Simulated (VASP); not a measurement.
# CrIn7N8 (P3m1) in VASP: single point with PBEsol+U

Aim: the single point of CrIn7N8 with PBEsol+U.

Everything below comes from runs of VASP 6.6.1. Logs are shortened: lines on timing, memory, paths and dates and some standing lists are left out, and cuts for length are marked.

## (1) The cell of the first run

Symmetry: P3m1, No. 156, trigonal system. The conventional cell has a = 7.066 Å, b = 7.066 Å, c = 5.693 Å, α = 90.00°, β = 90.00°, γ = 120.00°. Cr (site symmetry 3m) has 4 N at 1.95 to 2.00 Å within 2.6 Å. Within 2.9 Å of In (site symmetry m) lie 4 N at 2.15 to 2.21 Å. Within 2.9 Å of In (site symmetry m) lie 4 N at 2.16 to 2.21 Å. Within 2.9 Å of In (site symmetry 3m) lie 4 N at 2.16 Å. Within 2.6 Å of N (site symmetry 3m) lie 1 Cr at 1.95 Å and 3 In at 2.20 Å. Within 2.9 Å of N (site symmetry m) lie 4 In at 2.16 to 2.17 Å. Within 2.6 Å of N (site symmetry m) lie 1 Cr at 2.00 Å and 3 In at 2.21 Å. Within 2.9 Å of N (site symmetry 3m) lie 4 In at 2.15 to 2.16 Å.

## (2) Single point, PBEsol+U

The input, INCAR:

```
  PREC = Accurate
  ENCUT = 600
  EDIFF = 1E-6
  ISMEAR = 0
  SIGMA = 0.05
  LREAL = F
  LASPH = T
  NELM = 200
  ALGO = Normal
  ISIF = 2
  LWAVE = F
  LCHARG = T
  LMAXMIX = 4
  LDAU = T
  LDAUTYPE = 2
  LDAUL = 2 -1 -1
  LDAUU = 5 0 0
  LDAUJ = 0 0 0
  LDAUPRINT = 1
  GGA = PS
  LELF = T
  LVHAR = T
  NBANDS = 86
  GGA_COMPAT = F
```

The input, KPOINTS:

```
Automatic mesh
0
Gamma
  3 3 3
```

The input, POSCAR:

```
CrIn7N8
1.0
    7.0660019000      0.0000000000      0.0000000000
   -3.5330010000      6.1193372000      0.0000000000
    0.0000000000      0.0000000000      5.6930000000
Cr In N
1 7 8
Direct
    0.1666666667      0.3333333333      0.0036574946
    0.1675967231      0.8337983616      0.0028944307
    0.6662016384      0.3324032769      0.0028944307
    0.6662016384      0.8337983616      0.0028944307
    0.3309014108      0.1690985892      0.5023576432
    0.3309014108      0.6618028215      0.5023576432
    0.8381971785      0.1690985892      0.5023576432
    0.8333333333      0.6666666667      0.5037897257
    0.1666666667      0.3333333333      0.3466664878
    0.1681315506      0.8340657753      0.3847391353
    0.6659342247      0.3318684494      0.3847391353
    0.6659342247      0.8340657753      0.3847391353
    0.3210743043      0.1789256957      0.8906402141
    0.3210743043      0.6421486086      0.8906402141
    0.8578513914      0.1789256957      0.8906402141
    0.8333333333      0.6666666667      0.8839920218
```

Potentials or basis: VASP PAW PBE potentials, release 64 (Cr_pv, In_d, N).

Command:

```bash
$ cat potpaw_PBE.64/Cr_pv/POTCAR potpaw_PBE.64/In_d/POTCAR potpaw_PBE.64/N/POTCAR > POTCAR
$ mpirun -np 1 vasp_std > vasp.out
```

OUTCAR:

```text
PREC = Accurate
   ENCUT = 600
   EDIFF = 1E-6
   ISMEAR = 0
   LREAL = F
   LASPH = T
   NELM = 200
   ISIF = 2
   GGA = PS

 ion  position               nearest neighbor table
   1  0.167  0.333  0.004-   9 1.95  15 2.00  13 2.00  14 2.00   7 3.48   5 3.48   6 3.48   7 3.49
                             5 3.49   6 3.49   3 3.53   3 3.53   4 3.53   4 3.53   2 3.53   2 3.53
   2  0.168  0.834  0.003-  16 2.15  10 2.17  14 2.21  13 2.21   8 3.50   6 3.51   5 3.51   8 3.51
                             6 3.51   5 3.51   4 3.52   3 3.52   1 3.53   1 3.53   4 3.54   3 3.54
   3  0.666  0.332  0.003-  16 2.15  11 2.17  13 2.21  15 2.21   8 3.50   5 3.51   7 3.51   8 3.51
                             5 3.51   7 3.51   2 3.52   4 3.52   1 3.53   1 3.53   2 3.54   4 3.54
   4  0.666  0.834  0.003-  16 2.15  12 2.17  14 2.21  15 2.21   8 3.50   6 3.51   7 3.51   8 3.51
                             6 3.51   7 3.51   2 3.52   3 3.52   1 3.53   1 3.53   2 3.54   3 3.54
   5  0.331  0.169  0.502-  11 2.16  10 2.16   9 2.20  13 2.21   1 3.48   7 3.48   6 3.48   1 3.49
                             3 3.51   2 3.51   3 3.51   2 3.51   8 3.53   8 3.53   7 3.58   6 3.58
   6  0.331  0.662  0.502-  12 2.16  10 2.16   9 2.20  14 2.21   1 3.48   7 3.48   5 3.48   1 3.49
                             4 3.51   2 3.51   4 3.51   2 3.51   8 3.53   8 3.53   7 3.58   5 3.58
   7  0.838  0.169  0.502-  11 2.16  12 2.16   9 2.20  15 2.21   1 3.48   5 3.48   6 3.48   1 3.49
                             3 3.51   4 3.51   3 3.51   4 3.51   8 3.53   8 3.53   5 3.58   6 3.58
   8  0.833  0.667  0.504-  10 2.16  12 2.16  11 2.16  16 2.16   2 3.50   4 3.50   3 3.50   2 3.51
                             4 3.51   3 3.51   6 3.53   6 3.53   5 3.53   5 3.53   7 3.53   7 3.53
   9  0.167  0.333  0.347-   1 1.95   7 2.20   5 2.20   6 2.20
  10  0.168  0.834  0.385-   6 2.16   5 2.16   8 2.16   2 2.17
  11  0.666  0.332  0.385-   5 2.16   7 2.16   8 2.16   3 2.17
  12  0.666  0.834  0.385-   6 2.16   7 2.16   8 2.16   4 2.17
  13  0.321  0.179  0.891-   1 2.00   3 2.21   2 2.21   5 2.21
  14  0.321  0.642  0.891-   1 2.00   4 2.21   2 2.21   6 2.21
  15  0.858  0.179  0.891-   1 2.00   3 2.21   4 2.21   7 2.21
  16  0.833  0.667  0.884-   2 2.15   4 2.15   3 2.15   8 2.16

  LATTYP: Found a hexagonal cell.
 ALAT       =     7.0660019000
 C/A-ratio  =     0.8056889993

  Lattice vectors:

 A1 = (   7.0660019000,   0.0000000000,   0.0000000000)
 A2 = (  -3.5330010000,   6.1193372000,   0.0000000000)
 A3 = (   0.0000000000,   0.0000000000,   5.6930000000)

Analysis of symmetry for initial positions (statically):
=====================================================================
 Subroutine PRICEL returns:
 Original cell was already a primitive cell.

 Routine SETGRP: Setting up the symmetry group for a
 hexagonal supercell.

 Subroutine GETGRP returns: Found  6 space group operations
 (whereof  2 operations were pure point group operations)
 out of a pool of 24 trial point group operations.

The static configuration has the point symmetry C_1h.
 The point group associated with its full space group is C_3v.

Analysis of symmetry for dynamics (positions and initial velocities):
=====================================================================
 Subroutine PRICEL returns:
 Original cell was already a primitive cell.

 Routine SETGRP: Setting up the symmetry group for a
 hexagonal supercell.

 Subroutine GETGRP returns: Found  6 space group operations
 (whereof  2 operations were pure point group operations)
 out of a pool of 24 trial point group operations.

The dynamic configuration has the point symmetry C_1h.
 The point group associated with its full space group is C_3v.

 Subroutine INISYM returns: Found  6 space group operations
 (whereof  2 operations are pure point group operations),
 and found     1 'primitive' translations

----------------------------------------------------------------------------------------

                                     Primitive cell

  volume of cell :     246.1610

  direct lattice vectors                    reciprocal lattice vectors
[... 102 lines left out ...]
   NFREE  =      0    steps in history (QN), initial steepest desc. (CG)
   ISIF   =      2    stress and relaxation
   ISYM   =      2    0-nonsym 1-usesym 2-fastsym
   POTIM  = 0.5000    time-step for ionic-motion
   TEBEG  =    0.0;   TEEND  =   0.0 temperature during run
   PSTRESS=    0.0 pullay stress
   NELECT =     143.0000    total number of electrons
   NUPDOWN=      -1.0000    fix difference up-down
   EMIN   =  10.00;   EMAX   =-10.00  energy-range for DOS
   EFERMI =   0.00;   METHOD = LEGACY
   ISMEAR =     0;   SIGMA  =   0.05  broadening in eV -4-tet -1-fermi 0-gaus
   EFERMI_NEDOS =   21; number of points for ismear=-14 and -15
   IALGO  =     38    algorithm
   IMIX   =      4    mixing-type and parameters
     AMIX     =   0.40;   BMIX     =  1.00
     AMIX_MAG =   1.60;   BMIX_MAG =  1.00
  volume/ion in A,a.u.               =      15.39       103.82
  Fermi-wavevector in a.u.,A,eV,Ry     =   1.365989  2.581344 25.387448  1.865925
  Thomas-Fermi vector in A             =   2.492169
   LORBIT       =      0    0 simple, 1 ext, 2 COOP (PROOUT), +10 PAW based schemes
 LDA+U is selected, type is set to LDAUTYPE =  2
   angular momentum for each species LDAUL =     2   -1   -1
   U (eV)           for each species LDAUU =   5.0  0.0  0.0
   J (eV)           for each species LDAUJ =   0.0  0.0  0.0
   GGA     = PS    functional components
   LHFCALC =     F    Hartree Fock is set to
   AEXX    =    0.0000 exact exchange contribution
   IVDW    =     0    specifies the selected vdW correction
   LEPSILON=     F    determine dielectric tensor
   LRPA    =     F    only Hartree local field effects (RPA)
 non-spin polarized calculation
 Gauss-broadening in eV      SIGMA  =   0.05
  energy-cutoff  :      600.00
  volume of cell :      246.16
 maximum number of plane-waves:      8226
   NGX = 29   NGY = 29   NGZ = 23

atom =   1  type =  1  l = 2

 onsite density matrix

spin component  1

  0.3659 -0.0000  0.0000 -0.2436  0.0000
 -0.0000  0.5526 -0.0000 -0.0000 -0.2436
  0.0000 -0.0000  0.2184 -0.0000  0.0000
 -0.2436 -0.0000 -0.0000  0.5526  0.0000
  0.0000 -0.2436  0.0000  0.0000  0.3659

spin component  2

  0.3659 -0.0000  0.0000 -0.2436  0.0000
 -0.0000  0.5526 -0.0000 -0.0000 -0.2436
  0.0000 -0.0000  0.2184 -0.0000  0.0000
 -0.2436 -0.0000 -0.0000  0.5526  0.0000
  0.0000 -0.2436  0.0000  0.0000  0.3659

 occupancies and eigenvectors

  o =  0.1984  v = -0.7634 -0.2132  0.0000 -0.5250 -0.3100  0.0000  0.0000  0.0000  0.0000  0.0000      0.0000  0.0000  0.0000  0.0000  0.0000  0.0000  0.0000  0.0000  0.0000  0.0000
  o =  0.1984  v =  0.0000  0.0000  0.0000  0.0000  0.0000 -0.7634 -0.2132  0.0000 -0.5250 -0.3100      0.0000  0.0000  0.0000  0.0000  0.0000  0.0000  0.0000  0.0000  0.0000  0.0000
  o =  0.1984  v = -0.3100  0.5250 -0.0000 -0.2132  0.7634  0.0000  0.0000  0.0000  0.0000  0.0000      0.0000  0.0000  0.0000  0.0000  0.0000  0.0000  0.0000  0.0000  0.0000  0.0000
  o =  0.1984  v =  0.0000  0.0000  0.0000  0.0000  0.0000 -0.3100  0.5250 -0.0000 -0.2132  0.7634      0.0000  0.0000  0.0000  0.0000  0.0000  0.0000  0.0000  0.0000  0.0000  0.0000
  o =  0.2184  v =  0.0000  0.0000  1.0000  0.0000  0.0000  0.0000  0.0000  0.0000  0.0000  0.0000      0.0000  0.0000  0.0000  0.0000  0.0000  0.0000  0.0000  0.0000  0.0000  0.0000
  o =  0.2184  v =  0.0000  0.0000  0.0000  0.0000  0.0000  0.0000  0.0000  1.0000  0.0000  0.0000      0.0000  0.0000  0.0000  0.0000  0.0000  0.0000  0.0000  0.0000  0.0000  0.0000
  o =  0.7201  v =  0.0000  0.0000  0.0000  0.0000  0.0000 -0.5250  0.3100 -0.0000  0.7634 -0.2132      0.0000  0.0000  0.0000  0.0000  0.0000  0.0000  0.0000  0.0000  0.0000  0.0000
  o =  0.7201  v = -0.5250  0.3100 -0.0000  0.7634 -0.2132  0.0000  0.0000  0.0000  0.0000  0.0000      0.0000  0.0000  0.0000  0.0000  0.0000  0.0000  0.0000  0.0000  0.0000  0.0000
  o =  0.7201  v =  0.0000  0.0000  0.0000  0.0000  0.0000  0.2132  0.7634 -0.0000 -0.3100 -0.5250      0.0000  0.0000  0.0000  0.0000  0.0000  0.0000  0.0000  0.0000  0.0000  0.0000
  o =  0.7201  v =  0.2132  0.7634 -0.0000 -0.3100 -0.5250  0.0000  0.0000  0.0000  0.0000  0.0000      0.0000  0.0000  0.0000  0.0000  0.0000  0.0000  0.0000  0.0000  0.0000  0.0000

 number of electron     142.9999996 magnetization

 Free energy of the ion-electron system (eV)
  ---------------------------------------------------
  ext. energy  EPLUGINS =         0.00000000
  ---------------------------------------------------
  free energy    TOTEN  =       -93.53698948 eV

  energy without entropy =      -93.52215201  energy(sigma->0) =      -93.52957075

 E-fermi :   6.9681     XC(G=0): -10.9053

 val. band max:        6.9604565456   @ k =   0.3333   0.3333   0.0000
 cond. band min:       6.9883087289   @ k =   0.3333   0.0000   0.3333
 fundamental gap:      0.0278521832
 Fermi energy:         6.9680725494

 k-point     1 :       0.0000    0.0000    0.0000
  band No.  band energies     occupation
      1     -36.0064      2.00000
      2     -36.0064      2.00000
      3     -35.9468      2.00000
      4      -8.7390      2.00000
      5      -8.7217      2.00000
      6      -8.7217      2.00000
[... 591 lines left out ...]
     82      11.3919      0.00000
     83      11.7228      0.00000
 [bands above 83 left out]

------------------------ aborting loop because EDIFF is reached ----------------------------------------

  FORCE on cell =-STRESS in cart. coord.  units (eV):
  Direction    XX          YY          ZZ          XY          YZ          ZX
  --------------------------------------------------------------------------------------
  -------------------------------------------------------------------------------------
  Total       -5.7963176     -5.7963177     -5.1274966      0.0000000      0.0000000      0.0000000
  in kB      -37.7262323    -37.7262329    -33.3731070      0.0000003      0.0000000      0.0000000
  external PRESSURE =     -36.2751908 kB  Pullay stress =       0.0000000 kB

 VOLUME and BASIS-vectors are now :
 -----------------------------------------------------------------------------
  energy-cutoff  :      600.00
  volume of cell :      246.16
      direct lattice vectors                 reciprocal lattice vectors
     7.066001900  0.000000000  0.000000000     0.141522747  0.081708197  0.000000000
    -3.533001000  6.119337200  0.000000000     0.000000000  0.163416391  0.000000000
     0.000000000  0.000000000  5.693000000     0.000000000  0.000000000  0.175654312

 POSITION                                       TOTAL-FORCE (eV/Angst)
 -----------------------------------------------------------------------------------
     -0.00000      2.03978      0.02082         0.000000      0.000000     -0.090471
     -1.76157      5.10229      0.01648        -0.010192     -0.005884     -0.009154
      3.53300      2.03409      0.01648        -0.000000      0.011768     -0.009154
      1.76157      5.10229      0.01648         0.010192     -0.005884     -0.009154
      1.74072      1.03477      2.85992        -0.108000      0.062354      0.024024
     -0.00000      4.04979      2.85992         0.000000     -0.124707      0.024024
[... 8 lines left out ...]
      5.42943      1.09491      5.07041         0.091620      0.052897     -0.039438
      3.53300      4.07956      5.03257         0.000000      0.000000     -0.026880
 -----------------------------------------------------------------------------------
    total drift:                                0.000002     -0.000002     -0.001410

  FREE ENERGIE OF THE ION-ELECTRON SYSTEM (eV)
  ---------------------------------------------------
  free  energy   TOTEN  =       -93.5369894821 eV

  energy  without entropy=      -93.5221520114  energy(sigma->0) =      -93.52957075
```

Run time: 11 min. Hardware: 1 thread of Intel Xeon 8259CL, shared host; peak memory 0.48 GiB.

Results:

```yaml
Free_energy: -93.5370 eV
Pressure: -3.6 GPa
Largest_force: 0.127 eV/Å
Band_gap_on_the_k_mesh: zero (an odd number of electrons rules out a gap without spin polarisation)
```

Forces on the atoms (eV/Å):
```
Cr   0.000  0.000 -0.090
In  -0.010 -0.006 -0.009
In   0.000  0.012 -0.009
In   0.010 -0.006 -0.009
In  -0.108  0.062  0.024
In   0.000 -0.125  0.024
In   0.108  0.062  0.024
In   0.000  0.000  0.023
N    0.000  0.000  0.078
N    0.008  0.004  0.030
N    0.000 -0.009  0.030
N   -0.008  0.004  0.030
N   -0.092  0.053 -0.039
N    0.000 -0.106 -0.039
N    0.092  0.053 -0.039
N    0.000  0.000 -0.027
```

Stress tensor (GPa, compression positive):
```
-3.77  0.00  0.00
 0.00 -3.77  0.00
 0.00  0.00 -3.34
```

Levels at points of the mesh, in eV from the Fermi level:
| k point | band 70 | band 71 | band 72 | band 73 | band 74 | band 75 |
| --- | --- | --- | --- | --- | --- | --- |
| (0.00, 0.00, 0.00) | -1.22 | -0.88 | -0.03 | -0.03 | 1.94 | 2.08 |

Eigenvalues of the final occupation matrices:
| site | spin | trace | eigenvalues |
| --- | --- | --- | --- |
| site 1 d | 1 | 2.06 | 0.20 0.20 0.22 0.72 0.72 |
| site 1 d | 2 | 2.06 | 0.20 0.20 0.22 0.72 0.72 |

Caveat: the k points lie up to 0.37 Å⁻¹ apart, too coarse for converged energies and pressures of a metal; the PAW data sets were made with another functional, which shifts forces and pressure a little; spin-orbit coupling is left out, which moves the levels of the heavy elements; the run has no spin polarisation; U without spin polarisation on a metal has little footing. Spin polarisation is off, so any magnetic state and its effect on volume and gap are missing.

The gap in the log of VASP goes by the Fermi energy; the results here count the filled bands.